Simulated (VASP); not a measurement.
Here is a VASP 6.6.1 calculation.

Contents of INCAR:

```
ALGO = Normal
EDIFF = 1E-6
ENCUT = 600
GGA = PE
GGA_COMPAT = F
ISIF = 2
ISMEAR = 0
LASPH = T
LCHARG = F
LREAL = F
LWAVE = F
NBANDS = 29
NELM = 120
PREC = Accurate
SIGMA = 0.2
```

File KPOINTS:

```
k-points
0
Gamma
  7 7 3
```

POSCAR

```
Zn3O
1.0
    3.0486844383      0.0000000000      0.0000000000
   -1.5243422191      2.6402381717      0.0000000000
    0.0000000000      0.0000000000      7.0670037410
Zn O
3 1
Direct
    0.0000000000      0.0000000000      0.0627253042
    0.3333333333      0.6666666667      0.6552829377
    0.6666666667      0.3333333333      0.3652992689
    0.3333333333      0.6666666667      0.9266924891
```

Potentials or basis: VASP PAW PBE potentials, release 64 (Zn, O).

The run is started by

```console
$ cat potpaw_PBE.64/Zn/POTCAR potpaw_PBE.64/O/POTCAR > POTCAR
$ mpirun -np 1 vasp_std > vasp.out
```

(1) What does it give for the band gap on the k mesh?

(2) Predict the pressure.

(3) Estimate the largest force.

Answers

(1) zero (bands 21 and 22 overlap by 0.76 eV).

(2) 0.2 GPa.

(3) 0.092 eV/Å.

Caveat: semilocal functionals underestimate gaps, and a narrow one can read as zero.

Timing: the PBE single point behind this (4 atoms in its input) took 29 s on one MPI rank of Intel Xeon 8481C. The host was shared with other jobs, which can slow a run.
